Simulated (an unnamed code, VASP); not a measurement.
**MoSe2 in VASP and in the unnamed code**

Contents of INCAR:

```
PREC     = Accurate       # precision mode
ENCUT    = 400            # plane-wave cutoff, eV
EDIFF    = 1E-6           # SCF threshold, eV
ISMEAR   = 0              # smearing method
SIGMA    = 0.02           # smearing width, eV
LREAL    = F              # projectors in reciprocal space
LASPH    = T              # aspherical terms in the spheres
NELM     = 120            # most SCF steps
ALGO     = Normal         # electronic algorithm
ISIF     = 2              # what is computed and relaxed
LWAVE    = F              # write WAVECAR
LCHARG   = F              # write CHGCAR
LDIPOL   = T            
IDIPOL   = 3            
DIPOL    = 0.5 0.5 0.500
GGA      = PE             # functional
IVDW     = 12             # dispersion correction
NBANDS   = 20             # bands
GGA_COMPAT= F            
NELMDL   = -8
```

The input KPOINTS:

```
regular mesh
0
Gamma
  9 9 1
```

POSCAR

```
MoSe2
1.0
    3.3260000000      0.0000000000      0.0000000000
   -1.6630000000      2.8804004930      0.0000000000
    0.0000000000      0.0000000000     32.6832869434
Se Mo
2 1
Direct
    0.3333333333      0.6666666667      0.4460772329
    0.3333333333      0.6666666667      0.5538999254
    0.0000000000      0.0000000000      0.4999876001
```

Input for the unnamed code:

```yaml
crystal:
  lattice:
    - [3.326, 0.0, 0.0]
    - [-1.663, 2.880400493, 0.0]
    - [0.0, 0.0, 32.6832869434]
  atoms:
    - { symbol: Se, position: [0.3333333333, 0.6666666667, 0.4460772329] }
    - { symbol: Mo, position: [0.0, 0.0, 0.4999876001] }
    - { symbol: Se, position: [0.3333333333, 0.6666666667, 0.5538999254] }
  periodic: [true, true, false]
basis:
  ecutwfc: 420
kpoints:
  mp_grid: { grid: [9, 9, 1] }
hamiltonian:
  xc: pbe
  pseudopotentials: { kind: paw, paw: { folder: soft_1 } }
  dispersion: d3bj
scf:
  occupations: { method: gaussian, width: 0.02 }
output:
  forces: true
  stress: true
  eigenvalues: true
```

Alike in both runs: task single point; functional PBE; dispersion D3(BJ); k mesh 9 × 9 × 1; occupations gaussian, width 0.02 eV; no spin polarisation.

|  | VASP | unnamed code |
| --- | --- | --- |
| version | VASP 6.6.1 | unnamed code |
| potentials or method | VASP PAW PBE potentials, release 64 (Se, Mo_sv), cutoff 400 eV | scalar-relativistic, plane waves, PAW |
| valence electrons in the cell | 26 | 46 |

```tsv
	VASP	unnamed code	unnamed code less VASP
gap on the k mesh at the Fermi level (eV)	1.36	1.36	-0.002
least direct gap on the mesh (eV)	1.53	1.52	-0.001
rms of the force components (eV/Å)	0.671	0.685	+0.0142
```

VASP's potentials hold 26 valence electrons a cell and the unnamed code's 46, so a difference there can come from the potentials and not from the codes. The unnamed code's warnings: structure snapped to symmetry.

Cost of the runs:

- unnamed code: 11 s of wall time on 2 threads of an Arm Neoverse N1, started by `dft run input.yaml --threads 2 --pin off --max-ram 6144MiB --backend cpu --events-out ev --progress --plain --runs-dir out`.

Each time is that of a single run on a shared host, so it is rough. A run may also have computed things that aren't shown. The unnamed code was a development build.
